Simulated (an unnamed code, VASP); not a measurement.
**One calculation of Yb, two programs**

```
Yb
1.0
    -2.13704    2.13704    2.13704
     2.13704   -2.13704    2.13704
     2.13704    2.13704   -2.13704
Yb
1
Direct
  0.00000 0.00000 0.00000
```

Alike in both runs: task single point; functional LDA; k mesh 9 × 9 × 9; occupations fermi-dirac, width 0.05 eV; collinear spin.

```csv
,VASP,unnamed code
version,VASP 6.6.1,unnamed code
potentials or method,"VASP PAW PBE potentials, release 64 (Yb)",unnamed-code PAW
plane-wave cutoff (eV),520,420
valence electrons in the cell,24,24
```

```tsv
	VASP	unnamed code	unnamed code less VASP
gap on the k mesh at the Fermi level (eV)	none	none	-
pressure (GPa)	-4.0	-4.5	-0.48
net moment per atom (μB)	0.00	0.00	-0.001
```

VASP's potentials were made for PBE, not for LDA. LDA's correlation is that of Perdew and Zunger in VASP and of Perdew and Wang (1992) in the unnamed code. A gap of «none» marks a metal or a gap that the smearing closes.

Neither program's run includes spin-orbit coupling.

How long it took:

|  | VASP | unnamed code |
| --- | --- | --- |
| wall time | not given | 3 s |
| run on | 1 core | 2 threads |
| processor | Intel Xeon Platinum 8259CL (Skylake/Cascade Lake) | Arm Neoverse V1 |
| launch command | `mpirun -np 1 vasp_std > vasp.out` | `dft run input.yaml --threads 2 --pin off --max-ram 5632MiB --backend cpu --events-out ev --progress --plain --runs-dir out` |

Each run was timed once on a host shared with other jobs, which can slow it. A time includes anything else that the run computed. The unnamed code was a development build. These times show the scale of the cost.
